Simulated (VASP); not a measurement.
Input of a VASP 6.6.1 run:

The input INCAR:

```
SYSTEM = TiO2
  ALGO = Normal
  EDIFF = 1E-6
  EDIFFG = -0.01
  ENCUT = 600
  GGA = PE
  IBRION = 2
  ISIF = 4
  ISMEAR = 0
  LASPH = .TRUE.
  LCHARG = .FALSE.
  LREAL = .FALSE.
  LWAVE = .FALSE.
  NELM = 80
  NSW = 50
  PREC = Accurate
  SIGMA = 0.02
```

KPOINTS

```
k-points
0
G
  10 10 10
  0 0 0
```

File POSCAR:

```
TiO2
1.0
   -1.8707919918      1.8707919918      4.6990814804
    1.8707919918     -1.8707919918      4.6990814804
    1.8707919918      1.8707919918     -4.6990814804
Ti O
2 4
Direct
    0.0000000000      0.0000000000      0.0000000000
    0.7500000000      0.2500000000      0.5000000000
    0.2090215989      0.2090215989      0.0000000000
    0.9590215989      0.4590215989      0.5000000000
    0.5409784011      0.0409784011      0.5000000000
    0.7909784011      0.7909784011      0.0000000000
```

Potentials or basis: VASP PAW PBE potentials, release 64 (Ti_sv, O).

The run is started by

```bash
$ cat potpaw_PBE.64/Ti_sv/POTCAR potpaw_PBE.64/O/POTCAR > POTCAR
$ mpirun -np 1 vasp_std > vasp.out
```

Task: What does it give for the band gap on the k mesh?

Result: 2.03 eV (least direct gap 2.47 eV).

Final structure:
```
CELL_PARAMETERS angstrom
-1.88503 1.88503 4.62835
1.88503 -1.88503 4.62835
1.88503 1.88503 -4.62835
ATOMIC_POSITIONS crystal
Ti 0.00000 0.00000 0.00000
Ti 0.75000 0.25000 0.50000
O 0.21258 0.21258 0.00000
O 0.96258 0.46258 0.50000
O 0.53742 0.03742 0.50000
O 0.78742 0.78742 0.00000
```

A k mesh can miss the band edges.

Run time: the PBE cell relaxation behind this (6 atoms in its input) needed 13 min on one MPI rank of Intel Xeon 6975P-C (Granite Rapids). The host was shared, so the time is rough.
